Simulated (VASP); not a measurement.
# InP (F-43m) in VASP: single point with LDA

Aim: the single point of InP with LDA.

Program: VASP 6.6.1. These are calculated values, not measurements. Logs are shortened: lines on timing, memory, paths and dates and some standing lists are left out, and cuts for length are marked.

## (1) The cell of the first run

Symmetry: F-43m, No. 216, cubic system. The conventional cell has a = 5.861 Å, b = 5.861 Å, c = 5.861 Å, α = 90.00°, β = 90.00°, γ = 90.00°. In (site symmetry -43m) has 4 P at 2.54 Å within 3.3 Å. P (site symmetry -43m) has 4 In at 2.54 Å within 3.3 Å.

## (2) Single point, LDA

Contents of INCAR:

```
SYSTEM = InP
  PREC = Accurate
  ENCUT = 500
  EDIFF = 1E-6
  ISMEAR = 0
  SIGMA = 0.01
  LREAL = .False.
  LASPH = .True.
  NELM = 120
  ALGO = Normal
  ISIF = 2
  LWAVE = .False.
  LCHARG = .False.
  NBANDS = 16
  GGA_COMPAT = .False.
```

Contents of KPOINTS:

```
regular mesh
0
Gamma
  4 4 4
  0 0 0
```

Contents of POSCAR:

```
InP
1.0
    0.0000000000      2.9305000000      2.9305000000
    2.9305000000      0.0000000000      2.9305000000
    2.9305000000      2.9305000000      0.0000000000
In P
1 1
Direct
    0.0000000000      0.0000000000      0.0000000000
    0.2500000000      0.2500000000      0.2500000000
```

Potentials or basis: VASP PAW LDA potentials, release 64 (In_d, P).

On the command line:

```sh
$ cat potpaw_LDA.64/In_d/POTCAR potpaw_LDA.64/P/POTCAR > POTCAR
$ mpirun -np 1 vasp_std > vasp.out
```

OUTCAR:

```text
SYSTEM = InP
   PREC = Accurate
   ENCUT = 500
   EDIFF = 1E-6
   ISMEAR = 0
   LREAL = .False.
   LASPH = .True.
   NELM = 120
   ISIF = 2

 ion  position               nearest neighbor table
   1  0.000  0.000  0.000-   2 2.54   2 2.54   2 2.54   2 2.54
   2  0.250  0.250  0.250-   1 2.54   1 2.54   1 2.54   1 2.54

  LATTYP: Found a face centered cubic cell.
 ALAT       =     5.8610000000

  Lattice vectors:

 A1 = (   0.0000000000,   2.9305000000,   2.9305000000)
 A2 = (   2.9305000000,   0.0000000000,   2.9305000000)
 A3 = (   2.9305000000,   2.9305000000,   0.0000000000)

Analysis of symmetry for initial positions (statically):
=====================================================================
 Subroutine PRICEL returns:
 Original cell was already a primitive cell.

 Routine SETGRP: Setting up the symmetry group for a
 face centered cubic supercell.

 Subroutine GETGRP returns: Found 24 space group operations
 (whereof 24 operations were pure point group operations)
 out of a pool of 48 trial point group operations.

The static configuration has the point symmetry T_d .

Analysis of symmetry for dynamics (positions and initial velocities):
=====================================================================
 Subroutine PRICEL returns:
 Original cell was already a primitive cell.

 Routine SETGRP: Setting up the symmetry group for a
 face centered cubic supercell.

 Subroutine GETGRP returns: Found 24 space group operations
 (whereof 24 operations were pure point group operations)
 out of a pool of 48 trial point group operations.

The dynamic configuration has the point symmetry T_d .

 Subroutine INISYM returns: Found 24 space group operations
 (whereof 24 operations are pure point group operations),
 and found     1 'primitive' translations

----------------------------------------------------------------------------------------

                                     Primitive cell

  volume of cell :      50.3333

  direct lattice vectors                    reciprocal lattice vectors
     0.000000000  2.930500000  2.930500000    -0.170619348  0.170619348  0.170619348
     2.930500000  0.000000000  2.930500000     0.170619348 -0.170619348  0.170619348
     2.930500000  2.930500000  0.000000000     0.170619348  0.170619348 -0.170619348

  length of vectors
     4.144352845  4.144352845  4.144352845     0.295521380  0.295521380  0.295521380

  position of ions in fractional coordinates (direct lattice)
     0.000000000  0.000000000  0.000000000
[... 60 lines left out ...]
   NELM   =    120;   NELMIN=  2; NELMDL= -5     # of ELM steps
   EDIFF  = 0.1E-05   stopping-criterion for ELM
   LREAL  =      F    real-space projection
   EDIFFG = 0.1E-04   stopping-criterion for IOM
   NSW    =      0    number of steps for IOM
   IBRION =     -1    ionic relax: 0-MD 1-quasi-New 2-CG
   NFREE  =      0    steps in history (QN), initial steepest desc. (CG)
   ISIF   =      2    stress and relaxation
   ISYM   =      2    0-nonsym 1-usesym 2-fastsym
   POTIM  = 0.5000    time-step for ionic-motion
   TEBEG  =    0.0;   TEEND  =   0.0 temperature during run
   PSTRESS=    0.0 pullay stress
   NELECT =      18.0000    total number of electrons
   NUPDOWN=      -1.0000    fix difference up-down
   EMIN   =  10.00;   EMAX   =-10.00  energy-range for DOS
   EFERMI =   0.00;   METHOD = LEGACY
   ISMEAR =     0;   SIGMA  =   0.01  broadening in eV -4-tet -1-fermi 0-gaus
   EFERMI_NEDOS =   21; number of points for ismear=-14 and -15
   IALGO  =     38    algorithm
   IMIX   =      4    mixing-type and parameters
     AMIX     =   0.40;   BMIX     =  1.00
     AMIX_MAG =   1.60;   BMIX_MAG =  1.00
  volume/ion in A,a.u.               =      25.17       169.83
  Fermi-wavevector in a.u.,A,eV,Ry     =   1.162021  2.195901 18.371846  1.350293
  Thomas-Fermi vector in A             =   2.298587
   LORBIT       =      0    0 simple, 1 ext, 2 COOP (PROOUT), +10 PAW based schemes
   GGA     = CA    functional components
   LHFCALC =     F    Hartree Fock is set to
   AEXX    =    0.0000 exact exchange contribution
   IVDW    =     0    specifies the selected vdW correction
   LEPSILON=     F    determine dielectric tensor
   LRPA    =     F    only Hartree local field effects (RPA)
 non-spin polarized calculation
 Gauss-broadening in eV      SIGMA  =   0.01
  energy-cutoff  :      500.00
  volume of cell :       50.33
 maximum number of plane-waves:      1298
   NGX = 15   NGY = 15   NGZ = 15

 number of electron      18.0000009 magnetization

 Free energy of the ion-electron system (eV)
  ---------------------------------------------------
  ext. energy  EPLUGINS =         0.00000000
  ---------------------------------------------------
  free energy    TOTEN  =        -9.54912420 eV

  energy without entropy =       -9.54912420  energy(sigma->0) =       -9.54912420

 E-fermi :   5.1496     XC(G=0):  -9.5995

 val. band max:        5.0564882846   @ k =   0.0000   0.0000   0.0000
 cond. band min:       5.5461315760   @ k =   0.0000   0.0000   0.0000
 fundamental gap:      0.4896432914
 Fermi energy:         5.1495592709

 k-point     1 :       0.0000    0.0000    0.0000
  band No.  band energies     occupation
      1      -9.1825      2.00000
      2      -9.1825      2.00000
      3      -9.1825      2.00000
      4      -9.0300      2.00000
      5      -9.0300      2.00000
      6      -6.4971      2.00000
[... 129 lines left out ...]
      3      -9.0857      2.00000
      4      -9.0514      2.00000
      5      -9.0149      2.00000
      6      -3.9793      2.00000
[... 8 lines left out ...]
     15      16.3004      0.00000
     16      16.8871      0.00000

------------------------ aborting loop because EDIFF is reached ----------------------------------------

  FORCE on cell =-STRESS in cart. coord.  units (eV):
  Direction    XX          YY          ZZ          XY          YZ          ZX
  --------------------------------------------------------------------------------------
  -------------------------------------------------------------------------------------
  Total       -0.3183997     -0.3183997     -0.3183997      0.0000000      0.0000000      0.0000000
  in kB      -10.1351002    -10.1351002    -10.1351002      0.0000000      0.0000000      0.0000000
  external PRESSURE =     -10.1351002 kB  Pullay stress =       0.0000000 kB

 VOLUME and BASIS-vectors are now :
 -----------------------------------------------------------------------------
  energy-cutoff  :      500.00
  volume of cell :       50.33
      direct lattice vectors                 reciprocal lattice vectors
     0.000000000  2.930500000  2.930500000    -0.170619348  0.170619348  0.170619348
     2.930500000  0.000000000  2.930500000     0.170619348 -0.170619348  0.170619348
     2.930500000  2.930500000  0.000000000     0.170619348  0.170619348 -0.170619348

 POSITION                                       TOTAL-FORCE (eV/Angst)
 -----------------------------------------------------------------------------------
      0.00000      0.00000      0.00000         0.000000      0.000000      0.000000
      1.46525      1.46525      1.46525        -0.000000      0.000000     -0.000000
 -----------------------------------------------------------------------------------
    total drift:                                0.000000      0.000000     -0.000000

  FREE ENERGIE OF THE ION-ELECTRON SYSTEM (eV)
  ---------------------------------------------------
  free  energy   TOTEN  =        -9.5491241970 eV

  energy  without entropy=       -9.5491241970  energy(sigma->0) =       -9.54912420
```

OSZICAR:

```text
N       E                     dE             d eps       ncg     rms          rms(c)
DAV:   1     0.105453715531E+03    0.10545E+03   -0.80601E+03   264   0.123E+03
DAV:   2    -0.273008427392E+01   -0.10818E+03   -0.10161E+03   296   0.275E+02
DAV:   3    -0.980790625429E+01   -0.70778E+01   -0.70432E+01   320   0.700E+01
DAV:   4    -0.100148708577E+02   -0.20696E+00   -0.20692E+00   336   0.137E+01
DAV:   5    -0.100224264343E+02   -0.75556E-02   -0.75555E-02   376   0.212E+00    0.586E+00
DAV:   6    -0.960180889517E+01    0.42062E+00   -0.60952E-01   416   0.129E+01    0.348E+00
DAV:   7    -0.955473774198E+01    0.47071E-01   -0.14158E-01   384   0.306E+00    0.118E+00
DAV:   8    -0.954924633429E+01    0.54914E-02   -0.14110E-02   312   0.135E+00    0.367E-01
DAV:   9    -0.954908679248E+01    0.15954E-03   -0.10442E-03   352   0.319E-01    0.184E-01
DAV:  10    -0.954912141625E+01   -0.34624E-04   -0.17522E-04   376   0.202E-01    0.101E-01
DAV:  11    -0.954912692135E+01   -0.55051E-05   -0.41984E-05   368   0.104E-01    0.614E-02
DAV:  12    -0.954912416276E+01    0.27586E-05   -0.58601E-06   328   0.175E-02    0.943E-03
DAV:  13    -0.954912419697E+01   -0.34210E-07   -0.63555E-07   200   0.476E-03
   1 F= -.95491242E+01 E0= -.95491242E+01  d E =-.634882E-41
```

Run time: 14 s. Hardware: 1 thread of Intel Xeon 8259CL, shared host; peak memory 0.14 GiB.

What came out:

```yaml
Free_energy: -9.5491 eV
Pressure: -1.0 GPa
Band_gap_on_the_k_mesh: 0.49 eV, direct
```

Caveat: the k points lie up to 0.46 Å⁻¹ apart; spin-orbit coupling is left out, which moves the levels of the heavy elements. A hybrid or GW would open this gap; LDA tends to underestimate it.
